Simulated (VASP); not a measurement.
# ZrS2 (P-3m1) in VASP: single point with HSE06

Aim: the single point of ZrS2 with HSE06.

All numbers are computed with VASP 6.6.1; they aren't measurements. Logs are shortened: lines on timing, memory, paths and dates and some standing lists are left out, and cuts for length are marked.

**1. The cell of the first run**

The structure is trigonal, space group P-3m1 (No. 164). The conventional cell has a = 3.674 Å, b = 3.674 Å, c = 5.857 Å, α = 90.00°, β = 90.00°, γ = 120.00°. Within 3.4 Å of Zr (site symmetry -3m) lie 6 S at 2.57 Å. S (site symmetry 3m) has 3 Zr at 2.57 Å within 3.4 Å.

**2. Single point, HSE06**

File POSCAR:

```
ZrS2
1.0
    3.6743990850      0.0000000000      0.0000000000
   -1.8371995425      3.1821229513      0.0000000000
    0.0000000000      0.0000000000      5.8568562742
Zr S
1 2
Direct
    0.0000000000      0.0000000000      0.0000000000
    0.3333333333      0.6666666667      0.2462324599
    0.6666666667      0.3333333333      0.7537675401
```

File INCAR.step1:

```
ALGO     = Normal         # electronic algorithm
EDIFF    = 1E-5           # SCF threshold, eV
ENCUT    = 400            # plane-wave cutoff, eV
GGA      = PE             # functional
GGA_COMPAT= F            
ISIF     = 2              # what is computed and relaxed
ISMEAR   = 0              # smearing method
LASPH    = T              # aspherical terms in the spheres
LCHARG   = F              # write CHGCAR
LREAL    = F              # projectors in reciprocal space
LWAVE    = T              # write WAVECAR
NBANDS   = 19             # bands
NELM     = 120            # most SCF steps
PREC     = Accurate       # precision mode
SIGMA    = 0.01           # smearing width, eV
```

File INCAR.step2:

```
ALGO     = Normal         # electronic algorithm
EDIFF    = 1E-6           # SCF threshold, eV
ENCUT    = 400            # plane-wave cutoff, eV
GGA      = PE             # functional
GGA_COMPAT= F            
HFSCREEN = 0.2079         # screening, 1/A
ISIF     = 2              # what is computed and relaxed
ISMEAR   = 0              # smearing method
ISTART   = 1            
LASPH    = T              # aspherical terms in the spheres
LCHARG   = F              # write CHGCAR
LHFCALC  = T              # exact exchange
LREAL    = F              # projectors in reciprocal space
LWAVE    = F              # write WAVECAR
NBANDS   = 19             # bands
NELM     = 120            # most SCF steps
PREC     = Accurate       # precision mode
PRECFOCK = Normal       
SIGMA    = 0.01           # smearing width, eV
```

File KPOINTS:

```
k-points
0
Gamma
  6 6 4
```

Potentials or basis: VASP PAW PBE potentials, release 64 (Zr_sv, S).

On the command line:

```sh
$ cat potpaw_PBE.64/Zr_sv/POTCAR potpaw_PBE.64/S/POTCAR > POTCAR
$ cp INCAR.step1 INCAR
$ mpirun -np 1 vasp_std > vasp.out
$ cp INCAR.step2 INCAR
$ mpirun -np 1 vasp_std > vasp.out
```

OUTCAR:

```text
EDIFF = 1E-6
   ENCUT = 400
   GGA = PE
   HFSCREEN = 0.2079
   ISIF = 2
   ISMEAR = 0
   ISTART = 1
   LASPH = T
   LHFCALC = T
   LREAL = F
   NELM = 120
   PREC = Accurate
   PRECFOCK = Normal

 ion  position               nearest neighbor table
   1  0.000  0.000  0.000-   2 2.57   3 2.57   3 2.57   2 2.57   3 2.57   2 2.57
   2  0.333  0.667  0.246-   1 2.57   1 2.57   1 2.57
   3  0.667  0.333  0.754-   1 2.57   1 2.57   1 2.57

  LATTYP: Found a hexagonal cell.
 ALAT       =     3.6743990850
 C/A-ratio  =     1.5939630233

  Lattice vectors:

 A1 = (   3.6743990850,   0.0000000000,   0.0000000000)
 A2 = (  -1.8371995425,   3.1821229513,   0.0000000000)
 A3 = (   0.0000000000,   0.0000000000,   5.8568562742)

Analysis of symmetry for initial positions (statically):
=====================================================================
 Subroutine PRICEL returns:
 Original cell was already a primitive cell.

 Routine SETGRP: Setting up the symmetry group for a
 hexagonal supercell.

 Subroutine GETGRP returns: Found 12 space group operations
 (whereof 12 operations were pure point group operations)
 out of a pool of 24 trial point group operations.

The static configuration has the point symmetry D_3d.

Analysis of symmetry for dynamics (positions and initial velocities):
=====================================================================
 Subroutine PRICEL returns:
 Original cell was already a primitive cell.

 Routine SETGRP: Setting up the symmetry group for a
 hexagonal supercell.

 Subroutine GETGRP returns: Found 12 space group operations
 (whereof 12 operations were pure point group operations)
 out of a pool of 24 trial point group operations.

The dynamic configuration has the point symmetry D_3d.

 Subroutine INISYM returns: Found 12 space group operations
 (whereof 12 operations are pure point group operations),
 and found     1 'primitive' translations

----------------------------------------------------------------------------------------

                                     Primitive cell

  volume of cell :      68.4806

  direct lattice vectors                    reciprocal lattice vectors
     3.674399085  0.000000000  0.000000000     0.272153344  0.157127807  0.000000000
    -1.837199543  3.182122951  0.000000000     0.000000000  0.314255613  0.000000000
     0.000000000  0.000000000  5.856856274     0.000000000  0.000000000  0.170740061

  length of vectors
     3.674399085  3.674399085  5.856856274     0.314255613  0.314255613  0.170740061

  position of ions in fractional coordinates (direct lattice)
     0.000000000  0.000000000  0.000000000
     0.333333333  0.666666667  0.246232460
     0.666666667  0.333333333  0.753767540

  ion indices of the primitive-cell ions
   primitive index   ion index
                 1           1
                 2           2
                 3           3

----------------------------------------------------------------------------------------

 KPOINTS: k-points

Automatic generation of k-mesh.
 Grid dimensions read from file:
 generate k-points for:    6    6    4

 Generating k-lattice:

  Cartesian coordinates                     Fractional coordinates (reciprocal lattice)
     0.045358891  0.026187968  0.000000000     0.166666667  0.000000000  0.000000000
     0.000000000  0.052375936  0.000000000     0.000000000  0.166666667  0.000000000
     0.000000000  0.000000000  0.042685015     0.000000000  0.000000000  0.250000000

  Length of vectors
     0.052375936  0.052375936  0.042685015

  Shift w.r.t. Gamma in fractional coordinates (k-lattice)
     0.000000000  0.000000000  0.000000000

 Subroutine IBZKPT returns following result:
 ===========================================

 Found     24 irreducible k-points:

 Following reciprocal coordinates:
            Coordinates               Weight
  0.000000  0.000000  0.000000      1.000000
  0.166667  0.000000  0.000000      6.000000
  0.333333  0.000000  0.000000      6.000000
  0.500000  0.000000  0.000000      3.000000
  0.166667  0.166667  0.000000      6.000000
  0.333333  0.166667  0.000000     12.000000
[... 16 lines left out ...]
  0.333333  0.166667  0.500000     12.000000
  0.333333  0.333333  0.500000      2.000000
   k-points           NKPTS =     24   k-points in BZ     NKDIM =    144   number of bands    NBANDS=     19
   number of dos      NEDOS =    301   number of ions     NIONS =      3
   total plane-waves  NPLWV =  23040
   dimension x,y,z NGX =    24 NGY =   24 NGZ =   40
   dimension x,y,z NGXF=    48 NGYF=   48 NGZF=   80
   ions per type =               1   2
   NGX,Y,Z   is equivalent  to a cutoff of  10.86, 10.86, 11.35 a.u.
   NGXF,Y,Z  is equivalent  to a cutoff of  21.72, 21.72, 22.71 a.u.
 SYSTEM =  unknown system
   PREC   = accura    normal or accurate (medium, high low for compatibility)
   ISTART =      1    job   : 0-new  1-cont  2-samecut
   ICHARG =      0    charge: 1-file 2-atom 10-const
   ISPIN  =      1    spin polarized calculation?
   LNONCOLLINEAR =      F non collinear calculations
   LSORBIT =      F    spin-orbit coupling
   LASPH  =      T    aspherical Exc in radial PAW
   ENCUT  =  400.0 eV  29.40 Ry    5.42 a.u.   5.99  5.99  9.55*2*pi/ulx,y,z
   NELM   =    120;   NELMIN=  2; NELMDL=  0     # of ELM steps
   EDIFF  = 0.1E-05   stopping-criterion for ELM
   LREAL  =      F    real-space projection
   EDIFFG = 0.1E-04   stopping-criterion for IOM
   NSW    =      0    number of steps for IOM
   IBRION =     -1    ionic relax: 0-MD 1-quasi-New 2-CG
   NFREE  =      0    steps in history (QN), initial steepest desc. (CG)
   ISIF   =      2    stress and relaxation
   ISYM   =      3    0-nonsym 1-usesym 2-fastsym
   POTIM  = 0.5000    time-step for ionic-motion
   TEBEG  =    0.0;   TEEND  =   0.0 temperature during run
   PSTRESS=    0.0 pullay stress
   NELECT =      24.0000    total number of electrons
   NUPDOWN=      -1.0000    fix difference up-down
   EMIN   =  10.00;   EMAX   =-10.00  energy-range for DOS
   EFERMI =   0.00;   METHOD = LEGACY
   ISMEAR =     0;   SIGMA  =   0.01  broadening in eV -4-tet -1-fermi 0-gaus
   EFERMI_NEDOS =   21; number of points for ismear=-14 and -15
   IALGO  =     38    algorithm
   IMIX   =      1    mixing-type and parameters
     AMIX     =   0.40;   BMIX     =  1.00
     AMIX_MAG =   1.60;   BMIX_MAG =  1.00
  volume/ion in A,a.u.               =      22.83       154.04
  Fermi-wavevector in a.u.,A,eV,Ry     =   1.154222  2.181163 18.126064  1.332228
  Thomas-Fermi vector in A             =   2.290860
   LORBIT       =      0    0 simple, 1 ext, 2 COOP (PROOUT), +10 PAW based schemes
   GGA     = PE    functional components
   LHFCALC =     T    Hartree Fock is set to
   PRECFOCK=normal    Normal, Fast or Accurate (Low or Medium for compatibility)
   ENCUT4O =  -1.0   cutoff for four orbital integrals eV
   NKREDX  =     1    reduce k-point grid by
   NKREDY  =     1    reduce k-point grid by
   NKREDZ  =     1    reduce k-point grid by
   AEXX    =    0.2500 exact exchange contribution
   HFSCREEN=    0.2079 screening length (either q_TF or 0.3 A-1)
   HFSCREENC=   0.2079 screening length for correlation (either q_TF or 0.3 A-1)
   ENCUTFOCK=  -1.0 apply spherical cutoff to Coloumb kernel
   IVDW    =     0    specifies the selected vdW correction
   LEPSILON=     F    determine dielectric tensor
   LRPA    =     F    only Hartree local field effects (RPA)
 non-spin polarized calculation
 Gauss-broadening in eV      SIGMA  =   0.01
  energy-cutoff  :      400.00
  volume of cell :       68.48
 maximum number of plane-waves:      1254
  NGX = 18; NGY = 18; NGZ = 30

 number of electron      24.0000004 magnetization

 Free energy of the ion-electron system (eV)
  ---------------------------------------------------
  ext. energy  EPLUGINS =         0.00000000
  ---------------------------------------------------
  free energy    TOTEN  =       -25.41833762 eV

  energy without entropy =      -25.41833762  energy(sigma->0) =      -25.41833762

 E-fermi :   4.2882     XC(G=0):  -7.9443

 val. band max:        4.1416313539   @ k =   0.0000   0.0000   0.0000
 cond. band min:       5.8167445329   @ k =   0.5000   0.0000   0.5000
 fundamental gap:      1.6751131791
 Fermi energy:         4.2882078872

 k-point     1 :       0.0000    0.0000    0.0000
  band No.  band energies     occupation
      1     -48.3428      2.00000
      2     -25.0170      2.00000
      3     -24.8352      2.00000
      4     -24.8352      2.00000
      5      -9.9940      2.00000
      6      -8.3171      2.00000
[... 11 lines left out ...]
     18      10.7552      0.00000
     19      10.9543      0.00000

 k-point     2 :       0.1667    0.0000    0.0000
  band No.  band energies     occupation
      1     -48.3374      2.00000
      2     -25.0006      2.00000
      3     -24.9136      2.00000
      4     -24.8521      2.00000
      5      -9.6882      2.00000
      6      -8.3985      2.00000
[... 11 lines left out ...]
     18      12.0155      0.00000
     19      12.5685      0.00000

 k-point     3 :       0.3333    0.0000    0.0000
  band No.  band energies     occupation
      1     -48.3267      2.00000
      2     -25.0676      2.00000
      3     -24.9667      2.00000
      4     -24.8856      2.00000
      5      -9.0520      2.00000
      6      -8.5118      2.00000
[... 11 lines left out ...]
     18      12.6434      0.00000
     19      13.4407      0.00000

 k-point     4 :       0.5000    0.0000    0.0000
  band No.  band energies     occupation
      1     -48.3213      2.00000
      2     -25.1422      2.00000
      3     -24.9501      2.00000
      4     -24.9022      2.00000
      5      -8.8568      2.00000
      6      -8.3879      2.00000
[... 11 lines left out ...]
     18      11.7611      0.00000
     19      13.3251      0.00000

 k-point     5 :       0.1667    0.1667    0.0000
  band No.  band energies     occupation
      1     -48.3294      2.00000
      2     -25.0142      2.00000
      3     -24.9761      2.00000
      4     -24.8922      2.00000
      5      -9.1954      2.00000
      6      -8.5111      2.00000
[... 11 lines left out ...]
     18      13.5284      0.00000
     19      14.0301      0.00000
[... 334 lines left out ...]
      2     -25.1421      2.00000
      3     -24.9502      2.00000
      4     -24.9023      2.00000
      5      -8.9590      2.00000
      6      -8.2545      2.00000
[... 11 lines left out ...]
     18      11.6297      0.00000
     19      12.4837      0.00000

 k-point    22 :       0.1667    0.1667    0.5000
  band No.  band energies     occupation
      1     -48.3294      2.00000
      2     -25.0140      2.00000
      3     -24.9764      2.00000
      4     -24.8922      2.00000
      5      -8.9498      2.00000
      6      -8.7817      2.00000
[... 11 lines left out ...]
     18      13.6516      0.00000
     19      13.6756      0.00000

 k-point    23 :       0.3333    0.1667    0.5000
  band No.  band energies     occupation
      1     -48.3213      2.00000
      2     -25.1020      2.00000
      3     -24.9524      2.00000
      4     -24.9420      2.00000
      5      -8.8120      2.00000
      6      -8.4271      2.00000
[... 11 lines left out ...]
     18      12.2267      0.00000
     19      13.1980      0.00000

 k-point    24 :       0.3333    0.3333    0.5000
  band No.  band energies     occupation
      1     -48.3186      2.00000
      2     -25.0462      2.00000
      3     -25.0462      2.00000
      4     -24.9430      2.00000
      5      -8.5437      2.00000
      6      -8.5437      2.00000
[... 11 lines left out ...]
     18      13.3233      0.00000
     19      13.8578      0.00000

------------------------ aborting loop because EDIFF is reached ----------------------------------------

  FORCE on cell =-STRESS in cart. coord.  units (eV):
  Direction    XX          YY          ZZ          XY          YZ          ZX
  --------------------------------------------------------------------------------------
  -------------------------------------------------------------------------------------
  Total       -0.1076866     -0.1076866      0.1973064     -0.0000000      0.0000000      0.0000000
  in kB       -2.5194422     -2.5194422      4.6161927     -0.0000000      0.0000000      0.0000000
  external PRESSURE =      -0.1408972 kB  Pullay stress =       0.0000000 kB

 VOLUME and BASIS-vectors are now :
 -----------------------------------------------------------------------------
  energy-cutoff  :      400.00
  volume of cell :       68.48
      direct lattice vectors                 reciprocal lattice vectors
     3.674399085  0.000000000  0.000000000     0.272153344  0.157127807  0.000000000
    -1.837199543  3.182122951  0.000000000     0.000000000  0.314255613  0.000000000
     0.000000000  0.000000000  5.856856274     0.000000000  0.000000000  0.170740061

 POSITION                                       TOTAL-FORCE (eV/Angst)
 -----------------------------------------------------------------------------------
      0.00000      0.00000      0.00000        -0.000000      0.000000     -0.000000
     -0.00000      2.12142      1.44215         0.000000     -0.000000     -0.184854
      1.83720      1.06071      4.41471         0.000000     -0.000000      0.184854
 -----------------------------------------------------------------------------------
    total drift:                               -0.000000      0.000000      0.000001

  FREE ENERGIE OF THE ION-ELECTRON SYSTEM (eV)
  ---------------------------------------------------
  free  energy   TOTEN  =       -25.4183376243 eV

  energy  without entropy=      -25.4183376243  energy(sigma->0) =      -25.41833762
```

It took 1.5 h on 1 thread of Oxide Virtual Turin-like, shared host; peak memory 0.25 GiB.

Results:

```
Free energy            : -25.4183 eV
Pressure               : 0.0 GPa
Largest force          : 0.185 eV/Å
Band gap on the k mesh : 1.68 eV (least direct gap 2.38 eV)
```

Forces in eV/Å, atoms in the order of the input:
```
Zr   0.000  0.000  0.000
S    0.000  0.000 -0.185
S    0.000  0.000  0.185
```

Caveat: the PAW data sets were made with another functional, which shifts forces and pressure a little; this functional lacks dispersion, which binds layers or chains, so the pressure and a relaxed spacing across them are unreliable. A k mesh can miss the band edges.
